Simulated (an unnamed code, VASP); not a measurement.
**One calculation of CsCl, two programs**

```xyz
2
Lattice="4.0653 0.0000 0.0000 0.0000 4.0653 0.0000 0.0000 0.0000 4.0653" Properties=species:S:1:pos:R:3 pbc="T T T"
Cs   -0.0100   -0.0100   -0.0100
Cl    2.0327    2.0327    2.0327
```

Change from the starting cell: atom 1 moved by [-0.01, -0.01, -0.01] A.

Alike in both runs: task single point; functional PBEsol; k mesh 6 × 6 × 6; no spin polarisation.

```csv
,VASP,unnamed code
version,VASP 6.6.1,unnamed code
potentials or method,"VASP PAW PBE potentials, release 64 (Cs_sv, Cl), cutoff 500 eV","all-electron LAPW, scalar-relativistic"
occupations,"gaussian, width 0.01 eV",fixed
```

```csv
,VASP,unnamed code,unnamed code less VASP
gap on the k mesh at the Fermi level (eV),5.21,5.22,+0.013
pressure (GPa),0.1,0.0,-0.04
rms of the force components (eV/Å),0.009,0.009,-0.0004
```

VASP's potentials were made for PBE, not for PBEsol. Atom by atom the forces differ by 0.000 eV/Å (rms over components). The unnamed code ran all-electron here, and VASP with PAW potentials.

Spin-orbit coupling is off throughout.

Run times:

|  | VASP | unnamed code |
| --- | --- | --- |
| wall time | not given | 13 s |
| run on | 1 core | 1 thread |
| processor | Intel Xeon Platinum 8259CL (Skylake/Cascade Lake) | Arm Neoverse V1 |
| launch command | `mpirun -np 1 vasp_std > vasp.out` | `dft run input.yaml --threads 1 --pin off --max-ram 3072MiB --backend cpu --events-out ev --progress --plain --runs-dir out` |

Each time is that of a single run on a shared host, so it is rough. A run may also have computed things that aren't shown. The unnamed code was a development build. These times show the scale of the cost.
